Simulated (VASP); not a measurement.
The system is CuRu.

```
Cu Ru
1.0
     0.00000    2.34173    2.34173
     2.34173    0.00000    2.34173
     2.34173    2.34173    0.00000
Cu Ru
1 1
Direct
  0.50000 0.50000 0.50000
  0.00000 0.00000 0.00000
```

The cell was generated, and may not be a known phase.

| Item | Value |
| --- | --- |
| Program | VASP 6.6.1 |
| Task | relaxation of cell and atoms |
| Functional | PBE |
| Potentials or basis | VASP PAW PBE potentials, release 64 (Cu, Ru_pv) |
| Cutoff | 600 eV |
| k mesh | 6 × 6 × 6 |
| Occupations | gaussian, width 0.1 eV |
| Spin | no spin polarisation |

At the start: pressure 31.7 GPa; volume 12.84 Å³/atom.

Task: How do energy, volume and symmetry change on relaxing?

Result: Over 4 steps the energy falls by 167.2 meV/atom and the volume is 14.80 Å³/atom (+15.2 %); space group Fm-3m (No. 225, to 0.1 Å) before and after.

Step by step:
```
step  energy change (eV)  largest force (eV/Å)  pressure (GPa)  volume (Å³)
   1              0.0000                0.0000           31.74        25.68
   2              0.1755                0.0000          -19.46        36.35
   3             -0.3337                0.0000           -1.15        29.77
   4             -0.3344                0.0000           -0.19        29.60
```

Final structure:
```
Cu Ru
1.0
     0.00000    2.45510    2.45510
     2.45510    0.00000    2.45510
     2.45510    2.45510    0.00000
Cu Ru
1 1
Cartesian
  2.4551 2.4551 2.4551
  0.0000 0.0000 0.0000
```

Caveat: the k points lie up to 0.37 Å⁻¹ apart in the final cell, too coarse for converged energies and pressures of a metal; the volume moved by over 15 % at a fixed basis, so the end points are rough.

The PBE cell relaxation behind this (2 atoms in its input) took 48 s on one MPI rank of Intel Xeon 8481C. Launch command: `mpirun -np 1 vasp_std > vasp.out`. The host was shared with other jobs, which can slow a run.
